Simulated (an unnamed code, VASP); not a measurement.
One calculation of InGa2As3, two programs

The input POSCAR:

```
InGa2As3
1.0
   -2.0086969549      6.0358903309      2.8542756848
    2.0086969549     -6.0358903309      2.8542756848
    2.0086969549      6.0358903309     -2.8542756848
Ga As In
2 3 1
Direct
    0.6695360981      1.0005095567      0.6690265414
    0.3314830153      0.0005095567      0.3309734586
    0.4375258999      0.2626395094      0.1748863905
    0.0877531189      0.2626395094      0.8251136095
    0.7230737424      0.2230737424      0.5000000000
    0.0006281254      0.0006281254      0.0000000000
```

The input INCAR.step1:

```
ALGO = Normal ; EDIFF = 1E-4
ENCUT = 520 ; GGA = PE
ISMEAR = -1 ; LASPH = True
LCHARG = False ; LREAL = False
LWAVE = True ; NBANDS = 36
NELM = 60 ; PREC = Accurate
SIGMA = 0.02
```

The input INCAR.step2:

```
ALGO = Normal ; EDIFF = 1E-6
ENCUT = 520 ; ISIF = 2
ISMEAR = -1 ; ISTART = 1
LASPH = True ; LCHARG = True
LELF = True ; LMIXTAU = True
LREAL = False ; LVHAR = True
LWAVE = False ; METAGGA = R2SCAN
NBANDS = 36 ; NELM = 60
PREC = Accurate ; SIGMA = 0.02
```

The input KPOINTS:

```
k-points
0
Gamma
  6 6 6
```

Input for the unnamed code:

```yaml
crystal:
  lattice:
    - [-2.0086969549, 6.0358903309, 2.8542756848]
    - [2.0086969549, -6.0358903309, 2.8542756848]
    - [2.0086969549, 6.0358903309, -2.8542756848]
  atoms:
    - { symbol: Ga, position: [0.6695360981, 1.0005095567, 0.6690265414] }
    - { symbol: As, position: [0.4375258999, 0.2626395094, 0.1748863905] }
    - { symbol: Ga, position: [0.3314830153, 0.0005095567, 0.3309734586] }
    - { symbol: As, position: [0.0877531189, 0.2626395094, 0.8251136095] }
    - { symbol: In, position: [0.0006281254, 0.0006281254, 0.0] }
    - { symbol: As, position: [0.7230737424, 0.2230737424, 0.5] }
kpoints:
  mp_grid: { grid: [6, 6, 6] }
hamiltonian:
  xc: r2scan
scf:
  occupations: { method: fermi_dirac, width: 0.02 }
  n_extra_bands: 5
output:
  forces: true
  stress: true
  eigenvalues: true
```

Alike in both runs: task single point; functional r2SCAN; k mesh 6 × 6 × 6; occupations fermi-dirac, width 0.02 eV; no spin polarisation.

|  | VASP | unnamed code |
| --- | --- | --- |
| version | VASP 6.6.1 | unnamed code |
| potentials or method | VASP PAW PBE potentials, release 64 (Ga_d, As, In_d) | plane waves, PAW |
| plane-wave cutoff (eV) | 520 | 500 |
| valence electrons in the cell | 54 | 84 |

```csv
,VASP,unnamed code,unnamed code less VASP
gap on the k mesh at the Fermi level (eV),0.93,0.95,+0.012
pressure (GPa),4.8,4.8,-0.06
rms of the force components (eV/Å),0.029,0.030,+0.0015
```

VASP's potentials were made for PBE, not for r2SCAN. VASP's potentials hold 54 valence electrons a cell and the unnamed code's 84, so a difference there can come from the potentials and not from the codes.

Cost of the runs:

- unnamed code: 66 s of wall time on 2 threads of an Arm Neoverse N1, started by `dft run input.yaml --threads 2 --pin off --max-ram 3686MiB --backend cpu --events-out ev --progress --plain --runs-dir out`.

Each time is that of a single run on a shared host, so it is rough. A time includes anything else that the run computed. The unnamed code was a development build. These times show the scale of the cost.
